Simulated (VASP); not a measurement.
# InAs in VASP: further runs, part 2 of 2

VASP 6.6.1. The steps go on from the part before.

## Step 3: Single point, PBE+D3(BJ)

Contents of INCAR:

```
  ALGO = Normal
  DIPOL = 0.5 0.5 0.388
  EDIFF = 1E-6
  ENCUT = 400
  GGA = PE
  GGA_COMPAT = False
  IDIPOL = 3
  ISIF = 2
  ISMEAR = 0
  IVDW = 12
  LASPH = True
  LCHARG = False
  LDIPOL = True
  LREAL = False
  LWAVE = False
  NBANDS = 26
  NELM = 120
  NELMDL = -8
  PREC = Accurate
  SIGMA = 0.05
```

Contents of KPOINTS:

```
k-points
0
Gamma
  6 6 1
```

Contents of POSCAR:

```
InAs
1.0
    4.3353547912      0.0000000000      0.0000000000
   -2.1676773956      3.7545273836      0.0000000000
    0.0000000000      0.0000000000     18.8390652132
In As
2 2
Direct
    0.3333333333      0.6666666667      0.2744049425
    0.6666666667      0.3333333333      0.5376628351
    0.6666666667      0.3333333333      0.2388653550
    0.3333333333      0.6666666667      0.5021232476
```

Potentials or basis: VASP PAW PBE potentials, release 64 (In_d, As).

Command:

```console
$ cat potpaw_PBE.64/In_d/POTCAR potpaw_PBE.64/As/POTCAR > POTCAR
$ mpirun -np 1 vasp_std > vasp.out
```

OUTCAR:

```text
EDIFF = 1E-6
   ENCUT = 400
   GGA = PE
   ISIF = 2
   ISMEAR = 0
   IVDW = 12
   LASPH = True
   LREAL = False
   NELM = 120
   NELMDL = -8
   PREC = Accurate
 IVDW          = 12

 ion  position               nearest neighbor table
   1  0.333  0.667  0.274-   3 2.59   3 2.59   3 2.59
   2  0.667  0.333  0.538-   4 2.59   4 2.59   4 2.59
   3  0.667  0.333  0.239-   1 2.59   1 2.59   1 2.59
   4  0.333  0.667  0.502-   2 2.59   2 2.59   2 2.59

  LATTYP: Found a hexagonal cell.
 ALAT       =     4.3353547912
 C/A-ratio  =     4.3454494777

  Lattice vectors:

 A1 = (   4.3353547912,   0.0000000000,   0.0000000000)
 A2 = (  -2.1676773956,   3.7545273836,   0.0000000000)
 A3 = (   0.0000000000,   0.0000000000,  18.8390652132)

Analysis of symmetry for initial positions (statically):
=====================================================================
 Subroutine PRICEL returns:
 Original cell was already a primitive cell.

 Routine SETGRP: Setting up the symmetry group for a
 hexagonal supercell.

 Subroutine GETGRP returns: Found  6 space group operations
 (whereof  6 operations were pure point group operations)
 out of a pool of 24 trial point group operations.

The static configuration has the point symmetry C_3v.

Analysis of symmetry for dynamics (positions and initial velocities):
=====================================================================
 Subroutine PRICEL returns:
 Original cell was already a primitive cell.

 Routine SETGRP: Setting up the symmetry group for a
 hexagonal supercell.

 Subroutine GETGRP returns: Found  6 space group operations
 (whereof  6 operations were pure point group operations)
 out of a pool of 24 trial point group operations.

The dynamic configuration has the point symmetry C_3v.

 Subroutine INISYM returns: Found  6 space group operations
 (whereof  6 operations are pure point group operations),
 and found     1 'primitive' translations

----------------------------------------------------------------------------------------
[... 104 lines left out ...]
   GGA     = PE    functional components
   LHFCALC =     F    Hartree Fock is set to
   AEXX    =    0.0000 exact exchange contribution
   IVDW    =    12    specifies the selected vdW correction
   LEPSILON=     F    determine dielectric tensor
   LRPA    =     F    only Hartree local field effects (RPA)
 non-spin polarized calculation
 Gauss-broadening in eV      SIGMA  =   0.05
  energy-cutoff  :      400.00
  volume of cell :      306.65
 maximum number of plane-waves:      5613
   NGX = 15   NGY = 15   NGZ = 61

 number of electron      35.9999987 magnetization

 dipolmoment           0.000000      0.000000     -0.165010 electrons x Angstroem

 Free energy of the ion-electron system (eV)
  ---------------------------------------------------
  ext. energy  EPLUGINS =         0.00000000
  ---------------------------------------------------
  free energy    TOTEN  =       -13.85381629 eV

  energy without entropy =      -13.85215746  energy(sigma->0) =      -13.85298688

 E-fermi :  -1.2967     XC(G=0):  -4.2292

 val. band max:       -1.3339274602   @ k =   0.0000   0.0000   0.0000
 cond. band min:      -1.2786713710   @ k =   0.0000   0.0000   0.0000
 fundamental gap:      0.0552560892
 Fermi energy:        -1.2966967219

 k-point     1 :       0.0000    0.0000    0.0000
  band No.  band energies     occupation
      1     -16.2516      2.00000
      2     -16.1375      2.00000
      3     -16.1375      2.00000
      4     -16.0516      2.00000
      5     -16.0516      2.00000
      6     -15.4185      2.00000
[... 192 lines left out ...]
     25       4.4244      0.00000
     26       4.7501      0.00000

------------------------ aborting loop because EDIFF is reached ----------------------------------------

 vacuum level on the upper side and lower side of the slab       (xc-potential included)        -0.894         0.863

 Edisp (eV)   -0.67364

 E8    (eV) :    -0.3187

  FORCE on cell =-STRESS in cart. coord.  units (eV):
  Direction    XX          YY          ZZ          XY          YZ          ZX
  --------------------------------------------------------------------------------------
  -------------------------------------------------------------------------------------
  Total       0.06140     0.06140    -0.76446    -0.00000     0.00000     0.00000
  in kB       0.32080     0.32080    -3.99415    -0.00000     0.00000     0.00000
  external pressure =       -1.12 kB  Pullay stress =        0.00 kB

 VOLUME and BASIS-vectors are now :
 -----------------------------------------------------------------------------
  energy-cutoff  :      400.00
  volume of cell :      306.65
      direct lattice vectors                 reciprocal lattice vectors
     4.335354791  0.000000000  0.000000000     0.230661629  0.133172554  0.000000000
    -2.167677396  3.754527384  0.000000000     0.000000000  0.266345108  0.000000000
     0.000000000  0.000000000 18.839065213     0.000000000  0.000000000  0.053081190

 POSITION                                       TOTAL-FORCE (eV/Angst)
 -----------------------------------------------------------------------------------
     -0.00000      2.50302      5.16953        -0.000000     -0.000000      0.184187
      2.16768      1.25151     10.12907         0.000000     -0.000000     -0.085895
      2.16768      1.25151      4.50000        -0.000000      0.000000     -0.026750
     -0.00000      2.50302      9.45953        -0.000000      0.000000     -0.071541
 -----------------------------------------------------------------------------------
    total drift:                                0.000000      0.000000     -0.001010

  FREE ENERGIE OF THE ION-ELECTRON SYSTEM (eV)
  ---------------------------------------------------
  free  energy   TOTEN  =       -14.5274611419 eV

  energy  without entropy=      -14.5258023195  energy(sigma->0) =      -14.52663173

 vacuum level on the upper side and lower side of the slab         2.246         4.129
```

OSZICAR:

```text
N       E                     dE             d eps       ncg     rms          rms(c)
DAV:   1     0.250285095056E+03    0.25029E+03   -0.13021E+04   396   0.945E+02
DAV:   2     0.924486780025E+01   -0.24104E+03   -0.23570E+03   422   0.268E+02
DAV:   3    -0.138763091988E+02   -0.23121E+02   -0.23017E+02   444   0.110E+02
[... 18 lines left out ...]
DAV:  22    -0.138537908098E+02   -0.63930E-04   -0.34437E-06   328   0.604E-03    0.113E-03
DAV:  23    -0.138538063963E+02   -0.15587E-04   -0.92193E-07   362   0.384E-03    0.143E-03
DAV:  24    -0.138538132823E+02   -0.68860E-05   -0.31645E-07   286   0.198E-03    0.878E-04
DAV:  25    -0.138538157746E+02   -0.24924E-05   -0.17720E-07   288   0.149E-03    0.288E-04
DAV:  26    -0.138538162870E+02   -0.51235E-06   -0.38430E-08   302   0.840E-04
   1 F= -.14527461E+02 E0= -.14526632E+02  d E =-.165882E-02
```

It took 88 s on 1 thread of Intel Xeon 8481C, shared host; peak memory 0.32 GiB.

Results:

```yaml
Free_energy: -14.5275 eV
Largest_force: 0.184 eV/Å
Band_gap_on_the_k_mesh: 0.06 eV
Dispersion_energy_per_atom: -0.168 eV
```

Forces in eV/Å, atoms in the order of the input:
```
In   0.000  0.000  0.184
In   0.000  0.000 -0.086
As   0.000  0.000 -0.027
As   0.000  0.000 -0.072
```

Levels at points of the mesh, in eV from the valence-band top:
```tsv
k point	band 14	band 15	band 16	band 17	band 18	band 19	band 20	band 21	band 22	band 23
(0.00, 0.00, 0.00)	-2.23	-0.83	-0.83	0.00	0.00	0.06	0.85	2.30	3.77	4.15
(0.50, 0.00, 0.00)	-5.01	-2.07	-1.39	-1.24	-0.42	0.78	1.79	1.93	2.79	4.89
```

Caveat: semilocal functionals underestimate gaps, and a narrow one can read as zero; spin-orbit coupling is left out, which moves the levels of the heavy elements.

## Step 4: Single point, PBE+D3(BJ)

Contents of INCAR:

```
SYSTEM = InAs
PREC = Accurate
ENCUT = 400
EDIFF = 1E-6
ISMEAR = 0
SIGMA = 0.05
LREAL = .False.
LASPH = .True.
NELM = 120
ALGO = Normal
ISIF = 2
LWAVE = .False.
LCHARG = .False.
LDIPOL = .True.
IDIPOL = 3
DIPOL = 0.5 0.5 0.388
GGA = PE
IVDW = 12
NBANDS = 26
GGA_COMPAT = .False.
NELMDL = -8
```

Contents of KPOINTS:

```
regular mesh
0
Gamma
  6 6 1
  0 0 0
```

POSCAR is that of step 3.

Command:

```console
$ cat potpaw_PBE.64/In_d/POTCAR potpaw_PBE.64/As/POTCAR > POTCAR
$ mpirun -np 1 vasp_std > vasp.out
```

Wall time 1.7 min (1 thread of Intel Xeon (Emerald Rapids), shared host); peak memory 0.32 GiB.

The run converged. Its results:

- Free energy: -14.5275 eV
- Largest force: 0.184 eV/Å
- Band gap on the k mesh: 0.06 eV
- Dispersion energy per atom: -0.168 eV

Forces in eV/Å, atoms in the order of the input:
```
In   0.000  0.000  0.184
In   0.000  0.000 -0.086
As   0.000  0.000 -0.027
As   0.000  0.000 -0.072
```

Levels at points of the mesh, in eV from the valence-band top:
| k point | band 15 | band 16 | band 17 | band 18 | band 19 | band 20 | band 21 | band 22 |
| --- | --- | --- | --- | --- | --- | --- | --- | --- |
| (0.00, 0.00, 0.00) | -0.83 | -0.83 | 0.00 | 0.00 | 0.06 | 0.85 | 2.30 | 3.77 |
| (0.50, 0.00, 0.00) | -2.07 | -1.39 | -1.24 | -0.42 | 0.78 | 1.79 | 1.93 | 2.79 |

Caveat: semilocal functionals underestimate gaps, and a narrow one can read as zero; spin-orbit coupling is left out, which moves the levels of the heavy elements.
